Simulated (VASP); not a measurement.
Write the native input for VASP 6.6.1 that does the following.

```yaml
Task: single point
Functional: PBE
Dispersion: D3(BJ)
Potentials_or_basis: VASP PAW PBE potentials, release 64 (Pd, S)
Cutoff: 400 eV
k_mesh: 6 × 6 × 1
Occupations: methfessel-paxton, width 0.1 eV
Spin: no spin polarisation
Dipole_correction: no
Further_INCAR_settings: ALGO = Normal; EDIFF = 1e-06; NBANDS = 101; NELMDL = -8
```

The structure of Pd8S lies in POSCAR:

```
Pd8S
1.0
    5.5012907576      0.0000000000      0.0000000000
    0.0000000000      5.5012907576      0.0000000000
    0.0000000000      0.0000000000     22.3350000000
Pd S
16 2
Direct
    0.2500000000      0.2500000000      0.1119319500
    0.7500000000      0.2500000000      0.1119319500
    0.2500000000      0.7500000000      0.1119319500
    0.7500000000      0.7500000000      0.1119319500
    0.0000000000      0.0000000000      0.1990150000
    0.5000000000      0.0000000000      0.1990150000
    0.0000000000      0.5000000000      0.1990150000
    0.5000000000      0.5000000000      0.1990150000
    0.2500077992      0.2499799413      0.2888156417
    0.7500283651      0.2499867225      0.2851686788
    0.2499885623      0.7499793157      0.2851686595
    0.7499969244      0.7499940017      0.2888099650
   -0.0001811410      0.0001198502      0.3775192499
    0.4998318859     -0.0002279031      0.3775174292
    0.0001711709      0.5001375377      0.3775196933
    0.5001687728      0.4997746427      0.3775193242
    0.2499972293      0.2499504102      0.4353841659
    0.7499886591      0.7499396479      0.4353812834
```

One way to write it, as run:

INCAR

```
SYSTEM = Pd8S
  ALGO = Normal
  EDIFF = 1E-6
  ENCUT = 400
  GGA = PE
  GGA_COMPAT = .FALSE.
  ISIF = 2
  ISMEAR = 1
  IVDW = 12
  LASPH = .TRUE.
  LCHARG = .FALSE.
  LREAL = .FALSE.
  LWAVE = .FALSE.
  NBANDS = 101
  NELM = 120
  NELMDL = -8
  PREC = Accurate
  SIGMA = 0.1
```

KPOINTS

```
k-points
0
G
  6 6 1
  0 0 0
```

Potentials or basis: VASP PAW PBE potentials, release 64 (Pd, S).

The run is started by

```console
$ cat potpaw_PBE.64/Pd/POTCAR potpaw_PBE.64/S/POTCAR > POTCAR
$ mpirun -np 1 vasp_std > vasp.out
```

It gave:

```json
{"Largest force": "0.155 eV/Å", "Band gap on the k mesh": "zero (bands 86 and 87 overlap by 0.39 eV)", "Dispersion energy per atom": "-0.475 eV"}
```

Caveat: there is no dipole correction, which matters where the two faces differ.

Wall time 84 min on 1 thread of Intel Xeon 8259CL (shared host), peak memory 0.87 GiB.
